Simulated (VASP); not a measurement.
Input of a VASP 6.6.1 run:

Contents of INCAR:

```
SYSTEM = NiSO
PREC = Accurate
ENCUT = 520
EDIFF = 1E-7
ISMEAR = -1
SIGMA = 0.02
LREAL = .False.
LASPH = .True.
NELM = 100
ALGO = Normal
ISIF = 2
LWAVE = .False.
LCHARG = .False.
LDIPOL = .True.
IDIPOL = 3
DIPOL = 0.5 0.5 0.309
GGA = PE
NBANDS = 18
```

KPOINTS

```
Automatic mesh
0
Gamma
  12 12 1
  0 0 0
```

The input POSCAR:

```
NiSO
1.0
    3.4144196443      0.0000000000      0.0000000000
   -1.7072098221      2.9569741511      0.0000000000
    0.0000000000      0.0000000000     29.0965856008
Ni O S
1 1 1
Direct
    0.3333333333      0.6666666667      0.3093971110
    0.6666666667      0.3333333333      0.3383744802
    0.6666666667      0.3333333333      0.2801723390
```

Potentials or basis: VASP PAW PBE potentials, release 64 (Ni, O, S).

Launch:

```bash
$ cat potpaw_PBE.64/Ni/POTCAR potpaw_PBE.64/O/POTCAR potpaw_PBE.64/S/POTCAR > POTCAR
$ mpirun -np 1 vasp_std > vasp.out
```

Question: Predict the band gap on the k mesh.

Answer: 0.41 eV (least direct gap 0.79 eV).

Question: What does it give for the largest force?

Answer: 0.395 eV/Å.

Forces on the atoms (eV/Å):
```
Ni   0.000  0.000 -0.036
O    0.000  0.000  0.395
S    0.000  0.000 -0.360
```

Caveat: the run has no spin polarisation. Spin polarisation is off, so any magnetic state and its effect on volume and gap are missing.

Run time: the PBE single point behind this (3 atoms in its input) took 3.9 min on one MPI rank of virtual AMD Turin. The host was shared with other jobs.
